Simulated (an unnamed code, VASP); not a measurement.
## CsMn: VASP beside the unnamed code

The input INCAR:

```
ALGO     = Normal         # electronic algorithm
EDIFF    = 1E-7           # SCF threshold, eV
EDIFFG   = -0.04          # ionic threshold
ENCUT    = 500            # plane-wave cutoff, eV
GGA      = PE             # functional
GGA_COMPAT= F            
IBRION   = 2              # ionic algorithm
ISIF     = 3              # what is computed and relaxed
ISMEAR   = 0              # smearing method
ISPIN    = 2              # spin polarisation
LASPH    = T              # aspherical terms in the spheres
LCHARG   = F              # write CHGCAR
LMAXMIX  = 4              # l up to which the mixer works
LORBIT   = 11             # projections on sites
LREAL    = F              # projectors in reciprocal space
LWAVE    = F              # write WAVECAR
MAGMOM   = 0 4.61         # initial moments
NELM     = 200            # most SCF steps
NELMIN   = 4            
NSW      = 90             # ionic steps
PREC     = Accurate       # precision mode
SIGMA    = 0.1            # smearing width, eV
```

Contents of KPOINTS:

```
k-points
0
Gamma
  4 4 4
```

File POSCAR:

```
CsMn
1.0
    3.9160038254      0.0000000000      0.0000000000
    0.0000000000      3.9160038254      0.0000000000
    0.0000000000      0.0000000000      3.9160038254
Cs Mn
1 1
Direct
    0.0000000000      0.0000000000      0.0000000000
    0.5000000000      0.5000000000      0.5000000000
```

Input for the unnamed code:

```yaml
crystal:
  lattice:
    - [3.9160038254, 0.0, 0.0]
    - [0.0, 3.9160038254, 0.0]
    - [0.0, 0.0, 3.9160038254]
  atoms:
    - { symbol: Cs, position: [0.0, 0.0, 0.0] }
    - { symbol: Mn, position: [0.5, 0.5, 0.5], spin: 4.61 }
basis:
  ecutwfc: 420
kpoints:
  mp_grid: { grid: [4, 4, 4] }
hamiltonian:
  xc: pbe
scf:
  occupations: { method: gaussian, width: 0.1 }
  lower_state_search: "off"
output:
  forces: true
  stress: true
  eigenvalues: true
  populations: true
magnetization:
  spin_polarized: true
relax:
  adjacent_minimum: "off"
  f_tol: 0.04
  max_steps: 70
  cell: { stress_tol: 0.4 }
```

Alike in both runs: task relaxation of cell and atoms; functional PBE; k mesh 4 × 4 × 4; occupations gaussian, width 0.1 eV; collinear spin.

|  | VASP | unnamed code |
| --- | --- | --- |
| version | VASP 6.6.1 | unnamed code |
| potentials or method | VASP PAW PBE potentials, release 64 (Cs_sv, Mn_pv), cutoff 500 eV | scalar-relativistic, plane waves, PAW |
| valence electrons in the cell | 22 | 24 |

The unnamed code gave:

```
gap on the k mesh at the Fermi level, each at its own relaxed structure (eV) : none
net moment per atom (μB)                                                     : 2.26
size of the moment on the site where the two differ most (μB)                : 4.59
relaxed volume (Å³/atom)                                                     : 47.70
relaxed cell length with the largest relative difference (Å)                 : 4.569
```

Estimate VASP's values.

gap on the k mesh at the Fermi level, each at its own relaxed structure (eV): none; net moment per atom (μB): 2.25; size of the moment on the site where the two differ most (μB): 4.23; relaxed volume (Å³/atom): 46.34; relaxed cell length with the largest relative difference (Å): 4.526.

Site moments also hang on the region over which each program counts them. A gap of «none» marks a metal or a gap that the smearing closes. VASP's potentials hold 22 valence electrons a cell and the unnamed code's 24, so a difference there can come from the potentials and not from the codes.

The k mesh is coarse, so the values compare programs but aren't converged. Spin-orbit coupling is off throughout. Noted on VASP's run: the volume moved by over 15 %.

Run times:

- unnamed code: 21 s of wall time on 1 thread of an Arm Neoverse V1, started by `dft run input.yaml --threads 1 --pin off --max-ram 2560MiB --backend cpu --events-out ev --progress --plain --runs-dir out`.

Each run was timed once on a shared host, so it is rough. The unnamed code's time covers its whole relaxation, of 9 steps. The unnamed code was a development build.
